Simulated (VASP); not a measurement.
Set up this calculation in VASP 6.6.1, as the native input.

| Quantity | Value |
| --- | --- |
| Task | relaxation of cell and atoms |
| Functional | PBE |
| Dispersion | D3(BJ) |
| Potentials or basis | VASP PAW PBE potentials, release 64 (Be, C, F) |
| Cutoff | 600 eV |
| k mesh | 18 × 18 × 6 |
| Occupations | gaussian, width 0.1 eV |
| Spin | no spin polarisation |
| Dipole correction | no |
| Further INCAR settings | ALGO = Normal; EDIFF = 1e-06; IBRION = 2; EDIFFG = -0.01; NSW = 100; ISIF = 3 |

The structure of BeC2F2 lies in POSCAR:

```
BeC2F2
1.0
    2.5025217508      0.0000000000      0.0000000000
   -1.2512608754      2.1672474097      0.0000000000
    0.0000000000      0.0000000000      8.3595157334
Be C F
1 2 2
Direct
    0.0000000000      0.0000000000      0.0000000000
    0.6666666667      0.3333333333      0.5000264045
    0.3333333333      0.6666666667      0.4999735955
    0.6666666667      0.3333333333      0.1106758512
    0.3333333333      0.6666666667      0.8893241488
```

One way to write it, as run:

INCAR

```
SYSTEM = BeC2F2
PREC     = Accurate       ! precision mode
ENCUT    = 600            ! plane-wave cutoff, eV
EDIFF    = 1E-6           ! SCF threshold, eV
ISMEAR   = 0              ! smearing method
SIGMA    = 0.1            ! smearing width, eV
LREAL    = .FALSE.        ! projectors in reciprocal space
LASPH    = .TRUE.         ! aspherical terms in the spheres
NELM     = 100            ! most SCF steps
ALGO     = Normal         ! electronic algorithm
ISIF     = 3              ! what is computed and relaxed
LWAVE    = .FALSE.        ! write WAVECAR
LCHARG   = .FALSE.        ! write CHGCAR
GGA      = PE             ! functional
IVDW     = 12             ! dispersion correction
IBRION   = 2              ! ionic algorithm
NSW      = 100            ! ionic steps
EDIFFG   = -0.01          ! ionic threshold
```

KPOINTS

```
regular mesh
0
G
  18 18 6
  0 0 0
```

Potentials or basis: VASP PAW PBE potentials, release 64 (Be, C, F).

Launch:

```console
$ cat potpaw_PBE.64/Be/POTCAR potpaw_PBE.64/C/POTCAR potpaw_PBE.64/F/POTCAR > POTCAR
$ mpirun -np 1 vasp_std > vasp.out
```

Results of the run:

| Quantity | Value |
| --- | --- |
| Relaxed volume | 8.83 Å³/atom |
| Relaxed cell | a = 2.503 Å, b = 2.503 Å, c = 8.144 Å, α = 90.00°, β = 90.00°, γ = 120.00° |
| Space group after relaxing (to 0.1 Å) | P-3m1 (No. 164) |
| Energy gained by relaxing | 0.6 meV/atom |
| Ionic steps | 10 |
| Pressure after relaxing | 0.0 GPa |
| Band gap on the k mesh | zero (bands 12 and 13 overlap by 0.01 eV) |
| Dispersion energy per atom | -0.125 eV |

Run time: 9.2 min on 1 thread of Intel(R) Xeon(R) Platinum 8488C (Sapphire Rapids), on a shared host, peak memory 0.32 GiB.
